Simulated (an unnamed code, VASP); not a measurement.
## One calculation of ZnS, two programs

Contents of INCAR:

```
PREC     = Accurate       # precision mode
ENCUT    = 400            # plane-wave cutoff, eV
EDIFF    = 1E-8           # SCF threshold, eV
ISMEAR   = -1             # smearing method
SIGMA    = 0.03           # smearing width, eV
LREAL    = False          # projectors in reciprocal space
LASPH    = True           # aspherical terms in the spheres
NELM     = 120            # most SCF steps
ALGO     = Normal         # electronic algorithm
ISIF     = 2              # what is computed and relaxed
LWAVE    = False          # write WAVECAR
LCHARG   = False          # write CHGCAR
GGA      = PE             # functional
LEFG     = True         
NBANDS   = 26             # bands
GGA_COMPAT= False
```

KPOINTS

```
Automatic mesh
0
Gamma
  8 8 5
```

Contents of POSCAR:

```
ZnS
1.0
    3.8109987816     -0.0571649817     -0.0571649817
   -1.9550057172      3.3290042495     -0.0209238355
   -0.0935100000     -0.0935100000      6.2340000000
Zn S
2 2
Direct
    0.3333333333      0.6666666667      0.0000000000
    0.6666666667      0.3333333333      0.5000000000
    0.3333333333      0.6666666667      0.3850000000
    0.6666666667      0.3333333333      0.8850000000
```

Input for the unnamed code:

```yaml
crystal:
  lattice:
    - [3.8109987816, -0.0571649817, -0.0571649817]
    - [-1.9550057172, 3.3290042495, -0.0209238355]
    - [-0.09351, -0.09351, 6.234]
  atoms:
    - { symbol: Zn, position: [0.3333333333, 0.6666666667, 0.0] }
    - { symbol: Zn, position: [0.6666666667, 0.3333333333, 0.5] }
    - { symbol: S, position: [0.3333333333, 0.6666666667, 0.385] }
    - { symbol: S, position: [0.6666666667, 0.3333333333, 0.885] }
kpoints:
  mp_grid: { grid: [8, 8, 5] }
scf:
  occupations: { method: fermi_dirac, width: 0.03 }
hamiltonian:
  xc: pbe
  pseudopotentials: { kind: all_electron, datasets: crystal }
output:
  forces: true
  stress: true
  eigenvalues: true
  efg: { contact_densities: true }
```

Change from the starting cell: equal xy, yz and zx shear strains of -3 %, crystal datasets.

Alike in both runs: task electric field gradients; functional PBE; k mesh 8 × 8 × 5; occupations fermi-dirac, width 0.03 eV; no spin polarisation.

|  | VASP | unnamed code |
| --- | --- | --- |
| version | VASP 6.6.1 | unnamed code |
| potentials or method | VASP PAW PBE potentials, release 64 (Zn, S), cutoff 400 eV | all-electron PAW with datasets made for the crystal, scalar-relativistic |

|  | VASP | unnamed code | unnamed code less VASP |
| --- | --- | --- | --- |
| gap on the k mesh at the Fermi level (eV) | 2.14 | 2.14 | 0.000 |
| pressure (GPa) | 2.4 | 2.5 | +0.08 |
| traceless stress, the component that is largest in VASP (GPa) | 1.81 | 1.80 | -0.008 |
| rms of the force components (eV/Å) | 0.253 | 0.251 | -0.0026 |
| size of Vzz on the site where it differs most (V/Å²) | 23.1 | 21.5 | -1.62 |

Atom by atom the forces differ by 0.003 eV/Å (rms over components). The unnamed code ran all-electron here, and VASP with PAW potentials.

How long it took:

|  | unnamed code | VASP |
| --- | --- | --- |
| wall time | 54 s | not given |
| run on | 1 thread | 1 core |
| processor | Intel Xeon 6975P-C (Granite Rapids) | virtual AMD Turin |
| launch command | `dft run input.yaml --threads 1 --pin off --max-ram 4096MiB --backend cpu --events-out ev --progress --plain --runs-dir out` | `mpirun -np 1 vasp_std > vasp.out` |

Each run was timed once on a host shared with other jobs, which can slow it. A run may also have computed things that aren't shown. The unnamed code was a development build. These times show the scale of the cost.
